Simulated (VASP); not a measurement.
Here is a VASP 6.6.1 calculation.

Contents of POSCAR:

```
HfO2
1.0
    0.0000000000      2.5575000000      2.5575000000
    2.5575000000      0.0000000000      2.5575000000
    2.5575000000      2.5575000000      0.0000000000
Hf O
1 2
Direct
    0.0000000000      0.0000000000      0.0000000000
    0.2060117302      0.2939882698      0.2060117302
    0.7500000000      0.7500000000      0.7500000000
```

INCAR.step1

```
ALGO = Normal
EDIFF = 1E-4
ENCUT = 520
GGA = PE
ISMEAR = 0
LASPH = T
LCHARG = F
LREAL = F
LWAVE = T
NBANDS = 18
NELM = 80
PREC = Accurate
SIGMA = 0.05
```

Contents of INCAR.step2:

```
ALGO = Normal
EDIFF = 1E-6
ENCUT = 520
ISIF = 2
ISMEAR = 0
ISTART = 1
LASPH = T
LCHARG = F
LMIXTAU = T
LREAL = F
LWAVE = F
METAGGA = R2SCAN
NBANDS = 18
NELM = 80
PREC = Accurate
SIGMA = 0.05
```

File KPOINTS:

```
k-points
0
Gamma
  8 8 8
```

Potentials or basis: VASP PAW PBE potentials, release 64 (Hf_pv, O).

Run with:

```console
$ cat potpaw_PBE.64/Hf_pv/POTCAR potpaw_PBE.64/O/POTCAR > POTCAR
$ cp INCAR.step1 INCAR
$ mpirun -np 1 vasp_std > vasp.out
$ cp INCAR.step2 INCAR
$ mpirun -np 1 vasp_std > vasp.out
```

(1) Predict the pressure.

(2) What does it give for the largest force?

(3) Predict the band gap on the k mesh.

Results:

(1) -8.1 GPa.

(2) 2.383 eV/Å.

(3) 4.09 eV.

Caveat: the cell differs from its parent crystal (atom 2 (O) moved by (-0.225, +0.000) A along y and z); the stress differs along the axes, from -10 to -5 GPa; the PAW data sets were made with another functional, which shifts forces and pressure a little; spin-orbit coupling is left out, which moves the levels of the heavy elements.

Cost: the r2SCAN single point behind this (3 atoms in its input) took 2.4 min on one MPI rank of Intel Xeon Platinum 8488C (Sapphire Rapids). The host was shared with other jobs, which can slow a run.
